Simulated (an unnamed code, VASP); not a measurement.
**One calculation of Y3W, two programs**

```xyz
4
Lattice="4.6881 0.0000 0.0000 0.0000 4.6881 0.0000 0.0000 0.0000 4.6881" Properties=species:S:1:pos:R:3 pbc="T T T"
Y     0.0000    2.3440    2.3440
Y     2.3440    0.0000    2.3440
Y     2.3440    2.3440    0.0000
W     0.0000    0.0000    0.0000
```

Alike in both runs: task relaxation of cell and atoms; functional PBE; k mesh 10 × 10 × 10; occupations gaussian, width 0.1 eV; no spin polarisation.

|  | VASP | unnamed code |
| --- | --- | --- |
| version | VASP 6.6.1 | unnamed code |
| potentials or method | VASP PAW PBE potentials, release 64 (Y_sv, W_sv) | scalar-relativistic, plane waves, PAW |
| plane-wave cutoff (eV) | 600 | 420 |
| valence electrons in the cell | 47 | 47 |

```tsv
	VASP	unnamed code	unnamed code less VASP
gap on the k mesh at the Fermi level, each at its own relaxed structure (eV)	none	none	-
relaxed volume (Å³/atom)	25.81	25.85	+0.039
relaxed length of the cell vector where the two differ most in proportion (Å)	4.691	4.693	+0.0024
```

A gap of «none» marks a metal or a gap that the smearing closes.

Neither program's run includes spin-orbit coupling.

How long it took:

|  | VASP | unnamed code |
| --- | --- | --- |
| wall time | not given | 54 s |
| run on | 1 core | 1 thread |
| processor | AMD EPYC 9R14 (Zen 4) | Intel Xeon Platinum 8259CL (Skylake/Cascade Lake) |
| launch command | `mpirun -np 1 vasp_std > vasp.out` | `dft run input.yaml --threads 1 --pin off --max-ram 2560MiB --backend cpu --events-out ev --progress --plain --runs-dir out` |

Each run was timed once on a host shared with other jobs, which can slow it. The unnamed code's time covers its whole relaxation, of 4 steps. The unnamed code was a development build.
